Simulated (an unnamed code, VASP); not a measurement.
**Two plane-wave programs on TlI2**

```
Tl I
1.0
     0.00000    4.04449    4.04449
     4.04449    0.00000    4.04449
     4.04449    4.04449    0.00000
Tl I
1 2
Cartesian
  0.0000 0.0000 0.0000
  2.0222 2.0222 2.0222
  6.0667 6.0667 6.0667
```

Alike in both runs: functional PBE; k mesh 4 × 4 × 4; occupations gaussian, width 0.1 eV; no spin polarisation.

The unnamed code relaxed the structure, and its values are those at the end. VASP's run is a single point on that final structure, the one shown.

|  | VASP | unnamed code |
| --- | --- | --- |
| version | VASP 6.6.1 | unnamed code |
| potentials or method | VASP PAW PBE potentials, release 64 (Tl_d, I) | scalar-relativistic, plane waves, PAW |
| plane-wave cutoff (eV) | 520 | 420 |
| valence electrons in the cell | 27 | 47 |

```csv
,VASP,unnamed code,unnamed code less VASP
gap on the k mesh at the Fermi level (eV),none,none,-
pressure (GPa),0.3,0.3,+0.01
```

A gap of «none» marks a metal or a gap that the smearing closes. VASP's potentials hold 27 valence electrons a cell and the unnamed code's 47, so a difference there can come from the potentials and not from the codes.

Neither program's run includes spin-orbit coupling.

Run times:

|  | unnamed code | VASP |
| --- | --- | --- |
| wall time | 8.7 s | not given |
| run on | 1 thread | 1 core |
| processor | Arm Neoverse V1 | virtual AMD Turin |
| launch command | `dft run input.yaml --threads 1 --pin off --max-ram 2560MiB --backend cpu --events-out ev --progress --plain --runs-dir out` | `mpirun -np 1 vasp_std > vasp.out` |

Each run was timed once on a host shared with other jobs, which can slow it. The unnamed code's time covers its whole relaxation, of 4 steps. The unnamed code was a development build. These times show the scale of the cost.
